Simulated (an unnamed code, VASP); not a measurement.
Two plane-wave programs on Na

```xyz
2
Lattice="3.7670 0.0000 0.0000 -1.8835 3.2623 0.0000 0.0000 0.0000 6.1540" Properties=species:S:1:pos:R:3 pbc="T T T"
Na    0.0000    2.6249    1.5385
Na    1.8835    1.0874    4.6155
```

Alike in both runs: task single point; functional PBEsol; k mesh 12 × 12 × 8; occupations gaussian, width 0.15 eV; no spin polarisation.

|  | VASP | unnamed code |
| --- | --- | --- |
| version | VASP 6.6.1 | unnamed code |
| potentials or method | VASP PAW PBE potentials, release 64 (Na_pv) | scalar-relativistic, plane waves, PAW |
| plane-wave cutoff (eV) | 520 | 420 |
| valence electrons in the cell | 14 | 18 |

|  | VASP | unnamed code | unnamed code less VASP |
| --- | --- | --- | --- |
| gap on the k mesh at the Fermi level (eV) | none | none | - |
| pressure (GPa) | -0.3 | -0.3 | +0.02 |
| traceless stress, the component that is largest in VASP (GPa) | -0.31 | -0.31 | +0.001 |
| rms of the force components (eV/Å) | 0.041 | 0.041 | -0.0001 |

VASP's potentials were made for PBE, not for PBEsol. Atom by atom the forces differ by 0.000 eV/Å (rms over components). A gap of «none» marks a metal or a gap that the smearing closes. VASP's potentials hold 14 valence electrons a cell and the unnamed code's 18, so a difference there can come from the potentials and not from the codes.

Cost of the runs:

- unnamed code: 14 s of wall time on 1 thread of an Arm Neoverse V1, started by `dft run input.yaml --threads 1 --pin off --max-ram 2560MiB --backend cpu --events-out ev --progress --plain --runs-dir out`.

Each time is that of a single run on a host shared with other jobs, which can slow it. A time includes anything else that the run computed. The unnamed code was a development build.
